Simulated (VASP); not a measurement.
# TiSi18N24 (a cell with a defect) in VASP: single point with PBE

Aim: the single point of TiSi18N24 (a cell with a defect) with PBE.

Program: VASP 6.6.1. These are calculated values, not measurements. Logs are shortened: lines on timing, memory, paths and dates and some standing lists are left out, and cuts for length are marked.

### 1 The cell of the first run

The cell holds a defect, 43 atoms: a = 7.663 Å, b = 7.663 Å, c = 8.778 Å, α = 90.00°, β = 90.00°, γ = 120.00°.

### 2 Single point, PBE

INCAR reads:

```
PREC = Accurate
ENCUT = 520
EDIFF = 1E-6
ISMEAR = -1
SIGMA = 0.01
LREAL = Auto
LASPH = True
NELM = 120
ALGO = Normal
ISIF = 2
LWAVE = False
LCHARG = False
GGA = PE
NBANDS = 129
NELECT = 202.0
GGA_COMPAT = False
ISYM = -1
```

KPOINTS reads:

```
explicit points
1
Reciprocal
  0.25000000   0.25000000   0.25000000 1
```

POSCAR reads:

```
TiSi18N24
1.0
    7.6633883300      0.0000000000      0.0000000000
   -3.8316941700      6.6366889800      0.0000000000
    0.0000000000      0.0000000000      8.7784169900
Si N Ti
18 24 1
Direct
    0.2253576213      0.8247730181      0.2490695079
    0.4069853080      0.2319100691      0.0838030366
    0.8204116244      0.5895316191      0.0839915671
    0.1757765767      0.4064552382      0.2482489727
    0.5896488149      0.7653123440      0.2495512576
    0.7665853827      0.1713841048      0.0837355984
    0.2309890181      0.8274740637      0.5840166861
    0.4105831433      0.2374834808      0.4120552719
    0.8216842219      0.5881970681      0.4151993468
    0.1747297971      0.4208238488      0.5844632359
    0.5890774016      0.7599807698      0.5847209133
    0.7675416895      0.1706965632      0.4143587624
    0.2249818978      0.8247977292      0.9185331489
    0.4111706123      0.2372945312      0.7556084437
    0.8211647059      0.5886777295      0.7530120758
    0.1757393985      0.4063375590      0.9195366328
    0.5889992134      0.7645815580      0.9186445585
    0.7684811555      0.1703819485      0.7533956302
    0.3297051986      0.6680065939      0.2545105800
    0.6652250215      0.3293732773      0.0838889290
    0.9648498857      0.6636107272      0.2509124370
    0.2933145812      0.9698058805      0.0839160410
    0.6658967265      0.6968889176      0.0842924186
    0.3369390713      0.3079157402      0.2488822304
    0.0295572499      0.3271818231      0.0839469122
    0.6967834766      0.0265410961      0.2509280435
    0.3347470729      0.6746654866      0.5838050307
    0.6664592600      0.3281342559      0.4207958000
    0.9655313721      0.6745973803      0.5842452011
    0.2813407731      0.9728789490      0.4199515703
    0.6671247219      0.6956102680      0.4185564441
    0.3237733235      0.2982405844      0.5839931056
    0.0327387105      0.3177394641      0.4198129349
    0.7232702190      0.0257135750      0.5836496496
    0.3291638033      0.6678304518      0.9143047100
    0.6669367757      0.3278642417      0.7469011790
    0.9645245853      0.6643365409      0.9171354026
    0.2826121573      0.9729181252      0.7478626280
    0.6620854078      0.6907301237      0.7504194671
    0.3360482174      0.3067499481      0.9186112951
    0.0328189087      0.3193175100      0.7484548760
    0.6973615080      0.0261294450      0.9167988954
    0.0384699511      0.0383718449      0.5766847264
```

Potentials or basis: VASP PAW PBE potentials, release 64 (Si, N, Ti_sv).

Launch:

```sh
cat potpaw_PBE.64/Si/POTCAR potpaw_PBE.64/N/POTCAR potpaw_PBE.64/Ti_sv/POTCAR > POTCAR
mpirun -np 1 vasp_std > vasp.out
```

OUTCAR:

```text
PREC = Accurate
   ENCUT = 520
   EDIFF = 1E-6
   ISMEAR = -1
   LREAL = Auto
   LASPH = True
   NELM = 120
   ISIF = 2
   GGA = PE
   NELECT = 202.0
   ISYM = -1

 ion  position               nearest neighbor table
   1  0.225  0.825  0.249-  22 1.74  21 1.75  19 1.75  30 1.80  13 2.90   7 2.94   4 3.03   5 3.05
                             9 3.06   3 3.06   2 3.07   8 3.09
   2  0.407  0.232  0.084-  20 1.73  40 1.74  24 1.74  22 1.74  14 2.88   8 2.88   3 2.98   6 3.01
                            16 3.06   4 3.06  13 3.07   1 3.07
   3  0.820  0.590  0.084-  20 1.74  23 1.75  37 1.75  21 1.75  15 2.91   9 2.91   2 2.98   6 3.02
                            13 3.06   1 3.06  17 3.07   5 3.07
   4  0.176  0.406  0.248-  25 1.74  24 1.74  19 1.75  33 1.79  16 2.89  10 2.95   5 2.98   1 3.03
                             8 3.05   2 3.06   6 3.08  12 3.09
   5  0.590  0.765  0.250-  23 1.74  26 1.74  19 1.74  31 1.78  17 2.90  11 2.94   4 2.98   1 3.05
                            12 3.06   6 3.07   3 3.07   9 3.09
   6  0.767  0.171  0.084-  20 1.73  42 1.75  26 1.75  25 1.76  18 2.90  12 2.90   2 3.01   3 3.02
                             5 3.07  17 3.07  16 3.08   4 3.08
   7  0.231  0.827  0.584-  27 1.71  38 1.74  30 1.74  29 1.77  43 2.68  10 2.92  13 2.94   1 2.94
                            11 3.04   9 3.11  15 3.11  14 3.11   8 3.12
   8  0.411  0.237  0.412-  24 1.72  28 1.72  30 1.76  32 1.80  43 2.86   2 2.88   9 2.95  14 3.02
                            12 3.02   4 3.05   1 3.09   7 3.12
   9  0.822  0.588  0.415-  21 1.73  28 1.74  31 1.75  29 1.77   3 2.91   8 2.95  15 2.97  12 3.01
                             1 3.06  11 3.08   5 3.09   7 3.11
  10  0.175  0.421  0.584-  27 1.70  41 1.74  33 1.74  32 1.81  43 2.57   7 2.92  11 2.93  16 2.94
                             4 2.95  18 3.10  12 3.11
  11  0.589  0.760  0.585-  27 1.72  39 1.73  31 1.74  34 1.76  10 2.93  17 2.93   5 2.94  43 3.01
                             7 3.04  15 3.07   9 3.08  18 3.11  12 3.12
  12  0.768  0.171  0.414-  26 1.72  28 1.73  33 1.76  34 1.78   6 2.90  18 2.98   9 3.01   8 3.02
                             5 3.06   4 3.09  10 3.11  11 3.12
  13  0.225  0.825  0.919-  22 1.74  37 1.74  35 1.75  38 1.80   1 2.90   7 2.94  16 3.04  17 3.05
                            15 3.06   3 3.06   2 3.07  14 3.09
  14  0.411  0.237  0.756-  40 1.72  36 1.72  38 1.76  32 1.80   2 2.88  43 2.93  15 2.94   8 3.02
                            18 3.03  16 3.06  13 3.09   7 3.11
  15  0.821  0.589  0.753-  37 1.73  36 1.74  39 1.75  29 1.77   3 2.91  14 2.94   9 2.97  18 3.02
                            13 3.06  11 3.07  17 3.08   7 3.11
  16  0.176  0.406  0.920-  25 1.74  40 1.74  35 1.74  41 1.78   4 2.89  10 2.94  17 2.98  13 3.04
                            14 3.06   2 3.06  18 3.08   6 3.08
  17  0.589  0.765  0.919-  23 1.74  35 1.74  42 1.74  39 1.77   5 2.90  11 2.93  16 2.98  13 3.05
                            18 3.06   6 3.07   3 3.07  15 3.08
  18  0.768  0.170  0.753-  42 1.72  36 1.73  41 1.76  34 1.78   6 2.90  12 2.98  15 3.02  14 3.03
                            17 3.06  16 3.08  10 3.10  11 3.11
  19  0.330  0.668  0.255-   5 1.74   1 1.75   4 1.75
  20  0.665  0.329  0.084-   2 1.73   6 1.73   3 1.74
[... 177 lines left out ...]
   EFERMI_NEDOS =   21; number of points for ismear=-14 and -15
   IALGO  =     38    algorithm
   IMIX   =      4    mixing-type and parameters
     AMIX     =   0.40;   BMIX     =  1.00
     AMIX_MAG =   1.60;   BMIX_MAG =  1.00
  volume/ion in A,a.u.               =      10.38        70.07
  Fermi-wavevector in a.u.,A,eV,Ry     =   1.256789  2.374987 21.490663  1.579519
  Thomas-Fermi vector in A             =   2.390480
   LORBIT       =      0    0 simple, 1 ext, 2 COOP (PROOUT), +10 PAW based schemes
   GGA     = PE    functional components
   LHFCALC =     F    Hartree Fock is set to
   AEXX    =    0.0000 exact exchange contribution
   IVDW    =     0    specifies the selected vdW correction
   LEPSILON=     F    determine dielectric tensor
   LRPA    =     F    only Hartree local field effects (RPA)
 non-spin polarized calculation
  energy-cutoff  :      520.00
  volume of cell :      446.47
 maximum number of plane-waves:     12026
 NGX is ok and might be reduce to    56
   NGX = 29   NGY = 29   NGZ = 33

 number of electron     202.0000000 magnetization

 Free energy of the ion-electron system (eV)
  ---------------------------------------------------
  ext. energy  EPLUGINS =         0.00000000
  ---------------------------------------------------
  free energy    TOTEN  =      -365.78908515 eV

  energy without entropy =     -365.78007548  energy(sigma->0) =     -365.78458031

 E-fermi :   9.3473     XC(G=0): -10.9223

 val. band max:        9.3196905732   @ k =   0.2500   0.2500   0.2500
 cond. band min:       9.3749443374   @ k =   0.2500   0.2500   0.2500
 fundamental gap:      0.0552537642
 Fermi energy:         9.3473174553

 k-point     1 :       0.2500    0.2500    0.2500
  band No.  band energies     occupation
      1     -48.7257      2.00000
      2     -25.7322      2.00000
      3     -24.7827      2.00000
      4     -24.6340      2.00000
      5     -10.7121      2.00000
      6     -10.2424      2.00000
[... 105 lines left out ...]
    112      12.4726      0.00000
    113      12.5427      0.00000
 [bands above 113 left out]

------------------------ aborting loop because EDIFF is reached ----------------------------------------

  FORCE on cell =-STRESS in cart. coord.  units (eV):
  Direction    XX          YY          ZZ          XY          YZ          ZX
  --------------------------------------------------------------------------------------
  -------------------------------------------------------------------------------------
  Total      -20.8828084    -15.2137254    -19.6056496      5.4261096     -0.1347109     -0.1413341
  in kB      -74.9395327    -54.5956010    -70.3563520     19.4720036     -0.4834201     -0.5071880
  external PRESSURE =     -66.6304952 kB  Pullay stress =       0.0000000 kB

 VOLUME and BASIS-vectors are now :
 -----------------------------------------------------------------------------
  energy-cutoff  :      520.00
  volume of cell :      446.47
      direct lattice vectors                 reciprocal lattice vectors
     7.663388330  0.000000000  0.000000000     0.130490582  0.075338772  0.000000000
    -3.831694170  6.636688980  0.000000000     0.000000000  0.150677545  0.000000000
     0.000000000  0.000000000  8.778416990     0.000000000  0.000000000  0.113915755

 POSITION                                       TOTAL-FORCE (eV/Angst)
 -----------------------------------------------------------------------------------
     -1.43327      5.47376      2.18644        -0.000928     -0.000228      0.003937
      2.23028      1.53911      0.73566         0.002044     -0.005314      0.003482
      4.02823      3.91254      0.73731        -0.001647     -0.001461      0.003444
     -0.21037      2.69752      2.17923         0.000615      0.001584      0.010336
      1.58627      5.07914      2.19066         0.000632      0.003461      0.008730
      5.21795      1.13742      0.73507         0.002289      0.001216      0.005082
[... 35 lines left out ...]
      5.24403      0.17341      8.04804         0.001849     -0.006698      0.001747
      0.14778      0.25466      5.06238        -0.016043     -0.022135     -0.008114
 -----------------------------------------------------------------------------------
    total drift:                               -0.014677     -0.008548     -0.006308

  FREE ENERGIE OF THE ION-ELECTRON SYSTEM (eV)
  ---------------------------------------------------
  free  energy   TOTEN  =      -365.7890851462 eV

  energy  without entropy=     -365.7800754771  energy(sigma->0) =     -365.78458031
```

OSZICAR:

```text
N       E                     dE             d eps       ncg     rms          rms(c)
DAV:   1     0.117935415570E+04    0.11794E+04   -0.99538E+04   266   0.149E+03
DAV:   2    -0.283294957783E+03   -0.14626E+04   -0.14031E+04   306   0.334E+02
DAV:   3    -0.410135929980E+03   -0.12684E+03   -0.12542E+03   332   0.106E+02
[... 17 lines left out ...]
DAV:  21    -0.365789102187E+03   -0.17030E-05   -0.43230E-04   244   0.139E-02    0.958E-02
DAV:  22    -0.365789086396E+03    0.15792E-04   -0.22313E-04   244   0.794E-03    0.234E-02
DAV:  23    -0.365789087228E+03   -0.83238E-06   -0.61089E-05   188   0.529E-03    0.369E-02
DAV:  24    -0.365789084752E+03    0.24760E-05   -0.26324E-05   172   0.280E-03    0.380E-03
DAV:  25    -0.365789085146E+03   -0.39428E-06   -0.74991E-06   156   0.188E-03
   1 F= -.36578909E+03 E0= -.36578458E+03  d E =-.900967E-02
```

stdout:

```text
POSCAR found type information on POSCAR SiN Ti
 POSCAR found :  3 types and      43 ions
 scaLAPACK will be used
 LDA part: xc-table for (Slater+PW92), standard interpolation
 POSCAR, INCAR and KPOINTS ok, starting setup
 FFT: planning ... GRIDC
 FFT: planning ... GRID_SOFT
 FFT: planning ... GRID
 WAVECAR not read
 entering main loop
 the old and the new charge density differ
 old charge density:   204.00000 new  202.00000
    0.510E+01
```

Run time: 8.1 min. Hardware: 1 thread of Intel Xeon 8259CL, shared host; peak memory 0.55 GiB.

Results:

- Free energy: -365.7891 eV
- Largest force: 0.029 eV/Å

Forces on the atoms (eV/Å):
```
Si  -0.001  0.000  0.004
Si   0.002 -0.005  0.003
Si  -0.002 -0.001  0.003
Si   0.001  0.002  0.010
Si   0.001  0.003  0.009
Si   0.002  0.001  0.005
Si   0.003 -0.002 -0.006
Si  -0.010 -0.007  0.025
Si  -0.009  0.001 -0.003
Si   0.023  0.000 -0.017
Si  -0.012  0.003 -0.014
Si   0.011  0.005  0.001
Si   0.001  0.000 -0.003
Si  -0.006 -0.006 -0.023
Si  -0.002 -0.013 -0.002
Si   0.006  0.001  0.000
Si  -0.005  0.005  0.004
Si  -0.007  0.005 -0.006
N    0.001 -0.004  0.001
N    0.000  0.002  0.000
N   -0.002  0.002 -0.003
N   -0.001  0.011  0.000
N    0.007 -0.001 -0.003
N   -0.003 -0.004  0.000
N   -0.005 -0.006 -0.001
N    0.001 -0.002 -0.005
N   -0.001  0.004  0.000
N    0.005  0.005 -0.001
N    0.005 -0.002  0.004
N    0.010  0.000 -0.006
N   -0.001  0.002 -0.001
N    0.019  0.020 -0.005
N   -0.004  0.005 -0.003
N   -0.017 -0.002  0.008
N    0.002 -0.003  0.000
N    0.009  0.006  0.002
N   -0.002  0.004  0.000
N    0.007 -0.005  0.009
N    0.007  0.007  0.004
N   -0.009  0.001  0.005
N   -0.009 -0.002  0.011
N    0.002 -0.007  0.002
Ti  -0.016 -0.022 -0.008
```

Levels at points of the mesh, in eV from the Fermi level:
| k point | band 97 | band 98 | band 99 | band 100 | band 101 | band 102 | band 103 | band 104 | band 105 | band 106 |
| --- | --- | --- | --- | --- | --- | --- | --- | --- | --- | --- |
| (0.25, 0.25, 0.25) | -3.18 | -2.90 | -2.83 | -2.71 | -0.03 | 0.03 | 0.38 | 0.63 | 1.07 | 2.46 |

Caveat: the cell carries a net charge on a neutralising background, which shifts energy and pressure; the cell is charged against a uniform background, so pressure and absolute levels hang on convention.
